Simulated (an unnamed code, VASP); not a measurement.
AlN: VASP beside the unnamed code

File INCAR:

```
PREC = Accurate ; ENCUT = 600
EDIFF = 1E-6 ; ISMEAR = 0
SIGMA = 0.05 ; LREAL = False
LASPH = True ; NELM = 120
ALGO = Normal ; ISIF = 2
LWAVE = False ; LCHARG = False
GGA = PS ; NBANDS = 16
GGA_COMPAT = False
```

The input KPOINTS:

```
Automatic mesh
0
Gamma
  12 12 6
```

Contents of POSCAR:

```
AlN
1.0
    3.1136926464      0.0000000000      0.0000000000
   -1.5568463232      2.6965369313      0.0000000000
    0.0000000000      0.0000000000      4.9834165464
Al N
2 2
Direct
    0.1888103983      0.6666666667     -0.0436416716
    0.6666666667      0.3333333333      0.5015080761
    0.3333333333      0.6666666667      0.3834919239
    0.6666666667      0.3333333333      0.8834919239
```

Input for the unnamed code:

```yaml
crystal:
  lattice:
    - [3.1136926464, 0.0, 0.0]
    - [-1.5568463232, 2.6965369313, 0.0]
    - [0.0, 0.0, 4.9834165464]
  atoms:
    - { symbol: Al, position: [0.1888103983, 0.6666666667, -0.0436416716] }
    - { symbol: Al, position: [0.6666666667, 0.3333333333, 0.5015080761] }
    - { symbol: "N", position: [0.3333333333, 0.6666666667, 0.3834919239] }
    - { symbol: "N", position: [0.6666666667, 0.3333333333, 0.8834919239] }
basis:
  ecutwfc: 420
kpoints:
  mp_grid: { grid: [12, 12, 6] }
hamiltonian:
  xc: pbesol
scf:
  occupations: { method: gaussian, width: 0.05 }
output:
  forces: true
  stress: true
  eigenvalues: true
```

Alike in both runs: task single point; functional PBEsol; k mesh 12 × 12 × 6; occupations gaussian, width 0.05 eV; no spin polarisation.

|  | VASP | unnamed code |
| --- | --- | --- |
| version | VASP 6.6.1 | unnamed code |
| potentials or method | VASP PAW PBE potentials, release 64 (Al, N) | scalar-relativistic, plane waves, PAW |
| plane-wave cutoff (eV) | 600 | 420 |
| valence electrons in the cell | 16 | 16 |

```tsv
	VASP	unnamed code	unnamed code less VASP
gap on the k mesh at the Fermi level (eV)	3.29	3.28	-0.009
least direct gap on the mesh (eV)	3.29	3.28	-0.009
pressure (GPa)	22.9	22.7	-0.18
traceless stress, the component that is largest in VASP (GPa)	39.83	39.32	-0.510
rms of the force components (eV/Å)	6.916	6.848	-0.0679
```

VASP's potentials were made for PBE, not for PBEsol. Atom by atom the forces differ by 0.068 eV/Å (rms over components).

Cost of the runs:

|  | VASP | unnamed code |
| --- | --- | --- |
| wall time | not given | 11 s |
| run on | 1 core | 2 threads |
| processor | Intel Xeon 6975P-C (Granite Rapids) | Intel Xeon at 2.7 GHz |
| launch command | `mpirun -np 1 vasp_std > vasp.out` | `dft run input.yaml --threads 2 --pin off --max-ram 5120MiB --backend cpu --events-out ev --progress --plain --runs-dir out` |

Each run was timed once on a host shared with other jobs, which can slow it. A run may also have computed things that aren't shown. The unnamed code was a development build. These times show the scale of the cost.
